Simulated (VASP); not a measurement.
Wanted: the native input for a VASP 6.6.1 run.

- Task: relaxation of cell and atoms
- Functional: PBE
- Potentials or basis: VASP PAW PBE potentials, release 64 (Zn, Ge_d, N)
- Cutoff: 600 eV
- k mesh: 6 × 6 × 4
- Occupations: gaussian, width 0.1 eV
- Spin: no spin polarisation
- Dipole correction: no
- Further INCAR settings: ALGO = Fast; EDIFF = 1e-07; IBRION = 2; EDIFFG = -0.04; NSW = 90; ISIF = 3

The structure of Zn2GeN2 lies in POSCAR:

```
Zn2GeN2
1.0
    4.0406175400      0.0000000000      0.0000000000
   -2.0203087700      3.4992774300      0.0000000000
    0.0000000000      0.0000000000      5.0850656700
Zn Ge N
2 1 2
Direct
    0.3333333300      0.6666666700      0.0000000000
    0.6666666700      0.3333333300      0.0000000000
    0.0000000000      0.0000000000      0.5000000000
    0.0000000000      0.0000000000      0.1839810800
    0.0000000000      0.0000000000      0.8160189200
```

The cell was generated, and may not be a known phase.

One way to write it, as run:

INCAR

```
  PREC = Accurate
  ENCUT = 600
  EDIFF = 1E-7
  ISMEAR = 0
  SIGMA = 0.1
  LREAL = False
  LASPH = True
  NELM = 80
  ALGO = Fast
  ISIF = 3
  LWAVE = False
  LCHARG = False
  GGA = PE
  IBRION = 2
  NSW = 90
  EDIFFG = -0.04
```

KPOINTS

```
Automatic mesh
0
Gamma
  6 6 4
```

Potentials or basis: VASP PAW PBE potentials, release 64 (Zn, Ge_d, N).

Command:

```sh
$ cat potpaw_PBE.64/Zn/POTCAR potpaw_PBE.64/Ge_d/POTCAR potpaw_PBE.64/N/POTCAR > POTCAR
$ mpirun -np 1 vasp_std > vasp.out
```

It gave:

```json
{"Relaxed volume": "17.84 Å³/atom", "Relaxed cell": "a = 4.115 Å, b = 4.115 Å, c = 6.083 Å, α = 90.00°, β = 90.00°, γ = 120.00°", "Space group after relaxing (to 0.1 Å)": "P6/mmm (No. 191)", "Energy gained by relaxing": "503.9 meV/atom", "Ionic steps": "12", "Pressure after relaxing": "0.1 GPa", "Largest force after relaxing": "0.039 eV/Å", "Band gap on the k mesh": "zero (bands 24 and 25 overlap by 2.31 eV)"}
```

Caveat: the volume moved by over 15 % at a fixed basis, so the end points are rough.

Wall time 24 min on 1 thread of Oxide Virtual Turin-like Processor (shared host), peak memory 0.21 GiB.
